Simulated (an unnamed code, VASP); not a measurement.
# Two plane-wave programs on TePdS

The input INCAR:

```
ALGO = Normal ; DIPOL = 0.5 0.5 0.294
EDIFF = 1E-6 ; ENCUT = 520
GGA = PS ; IDIPOL = 3
ISIF = 2 ; ISMEAR = 0
LASPH = True ; LCHARG = False
LDIPOL = True ; LREAL = False
LWAVE = False ; NBANDS = 18
NELM = 80 ; PREC = Accurate
SIGMA = 0.01
```

The input KPOINTS:

```
k-points
0
Gamma
  6 6 1
```

File POSCAR:

```
TePdS
1.0
    3.9885669859      0.0000000000      0.0000000000
   -1.9942834929      3.4542003345      0.0000000000
    0.0000000000      0.0000000000     30.6553102384
Pd S Te
1 1 1
Direct
    0.3333333333      0.6666666667      0.2943292189
    0.6666666667      0.3333333333      0.3331506889
    0.6666666667      0.3333333333      0.2532810368
```

Input for the unnamed code:

```yaml
crystal:
  lattice:
    - [3.9885669859, 0.0, 0.0]
    - [-1.9942834929, 3.4542003345, 0.0]
    - [0.0, 0.0, 30.6553102384]
  atoms:
    - { symbol: Pd, position: [0.3333333333, 0.6666666667, 0.2943292189] }
    - { symbol: S, position: [0.6666666667, 0.3333333333, 0.3331506889] }
    - { symbol: Te, position: [0.6666666667, 0.3333333333, 0.2532810368] }
  periodic: [true, true, false]
kpoints:
  mp_grid: { grid: [6, 6, 1] }
hamiltonian:
  xc: pbesol
scf:
  occupations: { method: fixed }
output:
  optics:
    e_range: [0.5, 30]
    de: 0.2
    sigma: 0.05
    scissors: 1.0
    scheme: gaussian
    bands: { spectra_wanted_up_to: 30 }
```

Alike in both runs: task single point; functional PBEsol; k mesh 6 × 6 × 1; no spin polarisation.

|  | VASP | unnamed code |
| --- | --- | --- |
| version | VASP 6.6.1 | unnamed code |
| potentials or method | VASP PAW PBE potentials, release 64 (Pd, S, Te) | plane waves, PAW |
| plane-wave cutoff (eV) | 520 | 420 |
| occupations | gaussian, width 0.01 eV | fixed |
| valence electrons in the cell | 22 | 40 |

The unnamed code gave:

* gap on the k mesh at the Fermi level (eV): 0.20

Q: What did VASP give for the same quantities?

A: gap on the k mesh at the Fermi level (eV): 0.19.

VASP's potentials were made for PBE, not for PBEsol. VASP's potentials hold 22 valence electrons a cell and the unnamed code's 40, so a difference there can come from the potentials and not from the codes.

Spin-orbit coupling is off throughout.

Cost of the runs:

|  | unnamed code | VASP |
| --- | --- | --- |
| wall time | 108 s | not given |
| run on | 2 threads | 1 core |
| processor | AMD EPYC 7R13 (Zen 3) | Intel Xeon 8259CL |
| launch command | `dft run input.yaml --threads 2 --pin off --max-ram 20275MiB --backend cpu --events-out ev --progress --plain --runs-dir out` | `mpirun -np 1 vasp_std > vasp.out` |

Each time is that of a single run on a shared host, so it is rough. A time includes anything else that the run computed. The unnamed code was a development build.
